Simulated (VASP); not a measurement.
# Ho2O (P4_2/mnm) in VASP: single point with PBE

Aim: the single point of Ho2O with PBE.

Everything below comes from runs of VASP 6.6.1. Logs are shortened: lines on timing, memory, paths and dates and some standing lists are left out, and cuts for length are marked.

## (1) The cell of the first run

The structure is tetragonal, space group P4_2/mnm (No. 136). The conventional cell has a = 5.754 Å, b = 5.754 Å, c = 3.514 Å, α = 90.00°, β = 90.00°, γ = 90.00°. Within 3.1 Å of Ho (site symmetry m2m) lie 3 O at 2.37 to 2.45 Å. Within 3.1 Å of O (site symmetry mmm) lie 6 Ho at 2.37 to 2.45 Å.

The cell was built from a structure type or drawn by symmetry, and may not be a known phase.

## (2) Single point, PBE

The input, INCAR:

```
  ALGO = Normal
  EDIFF = 1E-6
  ENCUT = 600
  GGA = PE
  GGA_COMPAT = False
  ISIF = 2
  ISMEAR = 0
  LASPH = True
  LCHARG = False
  LMAXMIX = 6
  LREAL = False
  LWAVE = False
  NBANDS = 33
  NELM = 200
  PREC = Accurate
  SIGMA = 0.1
```

The input, KPOINTS:

```
k-points
0
Gamma
  6 6 10
```

The input, POSCAR:

```
Ho2O
1.0
    5.7536095483      0.0000000000      0.0000000000
    0.0000000000      5.7536095483      0.0000000000
    0.0000000000      0.0000000000      3.5144039134
Ho O
4 2
Direct
    0.7908249011      0.2091750989      0.0000000000
    0.2091750989      0.7908249011      0.0000000000
    0.2908249011      0.2908249011      0.5000000000
    0.7091750989      0.7091750989      0.5000000000
    0.0000000000      0.0000000000      0.5000000000
    0.5000000000      0.5000000000      0.0000000000
```

Potentials or basis: VASP PAW PBE potentials, release 64 (Ho_3, O), 4f in core.

Launch:

```sh
$ cat potpaw_PBE.64/Ho_3/POTCAR potpaw_PBE.64/O/POTCAR > POTCAR
$ mpirun -np 1 vasp_std > vasp.out
```

OUTCAR:

```text
EDIFF = 1E-6
   ENCUT = 600
   GGA = PE
   ISIF = 2
   ISMEAR = 0
   LASPH = True
   LREAL = False
   NELM = 200
   PREC = Accurate

 ion  position               nearest neighbor table
   1  0.791  0.209  0.000-   6 2.37   5 2.45   5 2.45   4 3.40   3 3.40   4 3.40   3 3.40   4 3.40
                             4 3.40   3 3.40   3 3.40   2 3.40
   2  0.209  0.791  0.000-   6 2.37   5 2.45   5 2.45   4 3.40   3 3.40   4 3.40   3 3.40   3 3.40
                             3 3.40   4 3.40   4 3.40   1 3.40
   3  0.291  0.291  0.500-   5 2.37   6 2.45   6 2.45   2 3.40   1 3.40   2 3.40   1 3.40   2 3.40
                             2 3.40   1 3.40   1 3.40   4 3.40
   4  0.709  0.709  0.500-   5 2.37   6 2.45   6 2.45   2 3.40   1 3.40   2 3.40   1 3.40   1 3.40
                             1 3.40   2 3.40   2 3.40   3 3.40
   5  0.000  0.000  0.500-   3 2.37   4 2.37   1 2.45   2 2.45   1 2.45   2 2.45
   6  0.500  0.500  0.000-   1 2.37   2 2.37   3 2.45   4 2.45   3 2.45   4 2.45

  LATTYP: Found a simple tetragonal cell.
 ALAT       =     5.7536095483
 C/A-ratio  =     0.6108172416

  Lattice vectors:

 A1 = (   5.7536095483,   0.0000000000,   0.0000000000)
 A2 = (   0.0000000000,   5.7536095483,   0.0000000000)
 A3 = (   0.0000000000,   0.0000000000,   3.5144039134)

Analysis of symmetry for initial positions (statically):
=====================================================================
 Subroutine PRICEL returns:
 Original cell was already a primitive cell.

 Routine SETGRP: Setting up the symmetry group for a
 simple tetragonal supercell.

 Subroutine GETGRP returns: Found 16 space group operations
 (whereof  8 operations were pure point group operations)
 out of a pool of 16 trial point group operations.

The static configuration has the point symmetry D_2h.
 The point group associated with its full space group is D_4h.

Analysis of symmetry for dynamics (positions and initial velocities):
=====================================================================
 Subroutine PRICEL returns:
 Original cell was already a primitive cell.

 Routine SETGRP: Setting up the symmetry group for a
 simple tetragonal supercell.

 Subroutine GETGRP returns: Found 16 space group operations
 (whereof  8 operations were pure point group operations)
 out of a pool of 16 trial point group operations.

The dynamic configuration has the point symmetry D_2h.
 The point group associated with its full space group is D_4h.

 Subroutine INISYM returns: Found 16 space group operations
 (whereof  8 operations are pure point group operations),
 and found     1 'primitive' translations

----------------------------------------------------------------------------------------

                                     Primitive cell

  volume of cell :     116.3409

  direct lattice vectors                    reciprocal lattice vectors
     5.753609548  0.000000000  0.000000000     0.173803938  0.000000000  0.000000000
     0.000000000  5.753609548  0.000000000     0.000000000  0.173803938  0.000000000
     0.000000000  0.000000000  3.514403913     0.000000000  0.000000000  0.284543275

  length of vectors
     5.753609548  5.753609548  3.514403913     0.173803938  0.173803938  0.284543275

  position of ions in fractional coordinates (direct lattice)
     0.790824901  0.209175099  0.000000000
     0.209175099  0.790824901  0.000000000
     0.290824901  0.290824901  0.500000000
     0.709175099  0.709175099  0.500000000
     0.000000000  0.000000000  0.500000000
     0.500000000  0.500000000  0.000000000

  ion indices of the primitive-cell ions
   primitive index   ion index
                 1           1
                 2           2
                 3           3
                 4           4
                 5           5
                 6           6

----------------------------------------------------------------------------------------

 KPOINTS: k-points

Automatic generation of k-mesh.
 Grid dimensions read from file:
 generate k-points for:    6    6   10

 Generating k-lattice:

  Cartesian coordinates                     Fractional coordinates (reciprocal lattice)
     0.028967323  0.000000000  0.000000000     0.166666667  0.000000000  0.000000000
     0.000000000  0.028967323  0.000000000     0.000000000  0.166666667  0.000000000
     0.000000000  0.000000000  0.028454328     0.000000000  0.000000000  0.100000000

  Length of vectors
     0.028967323  0.028967323  0.028454328

  Shift w.r.t. Gamma in fractional coordinates (k-lattice)
     0.000000000  0.000000000  0.000000000

 Subroutine IBZKPT returns following result:
 ===========================================

 Found     60 irreducible k-points:

 Following reciprocal coordinates:
            Coordinates               Weight
  0.000000  0.000000  0.000000      1.000000
  0.166667  0.000000  0.000000      4.000000
  0.333333  0.000000  0.000000      4.000000
  0.500000  0.000000  0.000000      2.000000
  0.166667  0.166667  0.000000      4.000000
  0.333333  0.166667  0.000000      8.000000
[... 16 lines left out ...]
  0.333333  0.000000  0.200000      8.000000
  0.500000  0.000000  0.200000      4.000000
 [... further k-points ...]
   k-points           NKPTS =     60   k-points in BZ     NKDIM =     60   number of bands    NBANDS=     33
   number of dos      NEDOS =    301   number of ions     NIONS =      6
   total plane-waves  NPLWV =  64512
   dimension x,y,z NGX =    48 NGY =   48 NGZ =   28
   dimension x,y,z NGXF=    96 NGYF=   96 NGZF=   56
   ions per type =               4   2
   NGX,Y,Z   is equivalent  to a cutoff of  13.87, 13.87, 13.25 a.u.
   NGXF,Y,Z  is equivalent  to a cutoff of  27.74, 27.74, 26.49 a.u.
 SYSTEM =  unknown system
   PREC   = accura    normal or accurate (medium, high low for compatibility)
   ISTART =      0    job   : 0-new  1-cont  2-samecut
   ICHARG =      2    charge: 1-file 2-atom 10-const
   ISPIN  =      1    spin polarized calculation?
   LNONCOLLINEAR =      F non collinear calculations
   LSORBIT =      F    spin-orbit coupling
   LASPH  =      T    aspherical Exc in radial PAW
   ENCUT  =  600.0 eV  44.10 Ry    6.64 a.u.  11.49 11.49  7.02*2*pi/ulx,y,z
   NELM   =    200;   NELMIN=  2; NELMDL= -5     # of ELM steps
   EDIFF  = 0.1E-05   stopping-criterion for ELM
   LREAL  =      F    real-space projection
   EDIFFG = 0.1E-04   stopping-criterion for IOM
   NSW    =      0    number of steps for IOM
   IBRION =     -1    ionic relax: 0-MD 1-quasi-New 2-CG
   NFREE  =      0    steps in history (QN), initial steepest desc. (CG)
   ISIF   =      2    stress and relaxation
   ISYM   =      2    0-nonsym 1-usesym 2-fastsym
   POTIM  = 0.5000    time-step for ionic-motion
   TEBEG  =    0.0;   TEEND  =   0.0 temperature during run
   PSTRESS=    0.0 pullay stress
   NELECT =      48.0000    total number of electrons
   NUPDOWN=      -1.0000    fix difference up-down
   EMIN   =  10.00;   EMAX   =-10.00  energy-range for DOS
   EFERMI =   0.00;   METHOD = LEGACY
   ISMEAR =     0;   SIGMA  =   0.10  broadening in eV -4-tet -1-fermi 0-gaus
   EFERMI_NEDOS =   21; number of points for ismear=-14 and -15
   IALGO  =     38    algorithm
   IMIX   =      4    mixing-type and parameters
     AMIX     =   0.40;   BMIX     =  1.00
     AMIX_MAG =   1.60;   BMIX_MAG =  1.00
  volume/ion in A,a.u.               =      19.39       130.85
  Fermi-wavevector in a.u.,A,eV,Ry     =   1.218740  2.303085 20.209106  1.485327
  Thomas-Fermi vector in A             =   2.354016
   LORBIT       =      0    0 simple, 1 ext, 2 COOP (PROOUT), +10 PAW based schemes
   GGA     = PE    functional components
   LHFCALC =     F    Hartree Fock is set to
   AEXX    =    0.0000 exact exchange contribution
   IVDW    =     0    specifies the selected vdW correction
   LEPSILON=     F    determine dielectric tensor
   LRPA    =     F    only Hartree local field effects (RPA)
 non-spin polarized calculation
 Gauss-broadening in eV      SIGMA  =   0.10
  energy-cutoff  :      600.00
  volume of cell :      116.34
 maximum number of plane-waves:      3918
 NGX is ok and might be reduce to    48
   NGX = 23   NGY = 23   NGZ = 15

 number of electron      48.0000001 magnetization

 Free energy of the ion-electron system (eV)
  ---------------------------------------------------
  ext. energy  EPLUGINS =         0.00000000
  ---------------------------------------------------
  free energy    TOTEN  =       -38.94950001 eV

  energy without entropy =      -38.91996586  energy(sigma->0) =      -38.93473293

 E-fermi :   4.2955     XC(G=0): -10.8154

 val. band max:        4.2950099720   @ k =   0.1667   0.0000   0.1000
 cond. band min:       4.2956131302   @ k =   0.3333   0.3333   0.5000
 fundamental gap:      0.0006031582
 Fermi energy:         4.2955323759

 k-point     1 :       0.0000    0.0000    0.0000
  band No.  band energies     occupation
      1     -20.6096      2.00000
      2     -19.8304      2.00000
      3     -19.7478      2.00000
      4     -19.7478      2.00000
      5     -19.5059      2.00000
      6     -19.2971      2.00000
[... 25 lines left out ...]
     32       7.7994      0.00000
     33       7.8084      0.00000

 k-point     2 :       0.1667    0.0000    0.0000
  band No.  band energies     occupation
      1     -20.5530      2.00000
      2     -19.8131      2.00000
      3     -19.8048      2.00000
      4     -19.7002      2.00000
      5     -19.4911      2.00000
      6     -19.3053      2.00000
[... 25 lines left out ...]
     32       7.7391      0.00000
     33       8.0193      0.00000

 k-point     3 :       0.3333    0.0000    0.0000
  band No.  band energies     occupation
      1     -20.3957      2.00000
      2     -19.9602      2.00000
      3     -19.7425      2.00000
      4     -19.5871      2.00000
      5     -19.4501      2.00000
      6     -19.4285      2.00000
[... 25 lines left out ...]
     32       7.7352      0.00000
     33       7.7959      0.00000

 k-point     4 :       0.5000    0.0000    0.0000
  band No.  band energies     occupation
      1     -20.1772      2.00000
      2     -20.1772      2.00000
      3     -19.6092      2.00000
      4     -19.6092      2.00000
      5     -19.4489      2.00000
      6     -19.4489      2.00000
[... 25 lines left out ...]
     32       8.0442      0.00000
     33       8.2227      0.00000

 k-point     5 :       0.1667    0.1667    0.0000
  band No.  band energies     occupation
      1     -20.4995      2.00000
      2     -19.8187      2.00000
      3     -19.8010      2.00000
      4     -19.6889      2.00000
      5     -19.4766      2.00000
      6     -19.3065      2.00000
[... 604 lines left out ...]
 k-point    22 :       0.1667    0.0000    0.2000
  band No.  band energies     occupation
      1     -20.4406      2.00000
      2     -19.7547      2.00000
      3     -19.7343      2.00000
      4     -19.6979      2.00000
      5     -19.5360      2.00000
      6     -19.5164      2.00000
[... 25 lines left out ...]
     32       7.9634      0.00000
     33       8.2409      0.00000

 k-point    23 :       0.3333    0.0000    0.2000
  band No.  band energies     occupation
      1     -20.3038      2.00000
      2     -19.8911      2.00000
      3     -19.7576      2.00000
      4     -19.6573      2.00000
      5     -19.6321      2.00000
      6     -19.4892      2.00000
[... 25 lines left out ...]
     32       8.0236      0.00000
     33       8.4438      0.00000

 k-point    24 :       0.5000    0.0000    0.2000
  band No.  band energies     occupation
      1     -20.1043      2.00000
      2     -20.1043      2.00000
      3     -19.7180      2.00000
      4     -19.7180      2.00000
      5     -19.5807      2.00000
      6     -19.5807      2.00000
[... 25 lines left out ...]
     32       8.0495      0.00000
     33       8.4499      0.00000

 [... further k-points ...]

------------------------ aborting loop because EDIFF is reached ----------------------------------------

  FORCE on cell =-STRESS in cart. coord.  units (eV):
  Direction    XX          YY          ZZ          XY          YZ          ZX
  --------------------------------------------------------------------------------------
  -------------------------------------------------------------------------------------
  Total        0.4910793      0.4910793      0.5061397     -0.0000000      0.0000000      0.0000000
  in kB        6.7628498      6.7628498      6.9702533     -0.0000000      0.0000000      0.0000000
  external PRESSURE =       6.8319843 kB  Pullay stress =       0.0000000 kB

 VOLUME and BASIS-vectors are now :
 -----------------------------------------------------------------------------
  energy-cutoff  :      600.00
  volume of cell :      116.34
      direct lattice vectors                 reciprocal lattice vectors
     5.753609548  0.000000000  0.000000000     0.173803938  0.000000000  0.000000000
     0.000000000  5.753609548  0.000000000     0.000000000  0.173803938  0.000000000
     0.000000000  0.000000000  3.514403913     0.000000000  0.000000000  0.284543275

 POSITION                                       TOTAL-FORCE (eV/Angst)
 -----------------------------------------------------------------------------------
      4.55010      1.20351      0.00000        -0.003162      0.003162     -0.000000
      1.20351      4.55010      0.00000         0.003162     -0.003162      0.000000
      1.67329      1.67329      1.75720        -0.003162     -0.003162      0.000000
      4.08032      4.08032      1.75720         0.003162      0.003162     -0.000000
      0.00000      0.00000      1.75720         0.000000      0.000000      0.000000
      2.87680      2.87680      0.00000         0.000000      0.000000      0.000000
 -----------------------------------------------------------------------------------
    total drift:                               -0.000000     -0.000000     -0.000000

  FREE ENERGIE OF THE ION-ELECTRON SYSTEM (eV)
  ---------------------------------------------------
  free  energy   TOTEN  =       -38.9495000111 eV

  energy  without entropy=      -38.9199658583  energy(sigma->0) =      -38.93473293
```

Wall time 2.3 min (1 thread of AMD EPYC 9R45 (Zen 5), shared host); peak memory 0.36 GiB.

Results:

| Quantity | Value |
| --- | --- |
| Free energy | -38.9495 eV |
| Pressure | 0.7 GPa |
| Largest force | 0.004 eV/Å |
| Band gap on the k mesh | zero (bands 24 and 25 overlap by 0.45 eV) |

Forces in eV/Å, atoms in the order of the input:
```
Ho  -0.003  0.003  0.000
Ho   0.003 -0.003  0.000
Ho  -0.003 -0.003  0.000
Ho   0.003  0.003  0.000
O    0.000  0.000  0.000
O    0.000  0.000  0.000
```

Caveat: spin-orbit coupling is left out, which moves the levels of the heavy elements; the 4f electrons are frozen in the core, so they carry no moment and show no levels; the run has no spin polarisation. Spin polarisation is off, so any magnetic state and its effect on volume and gap are missing.
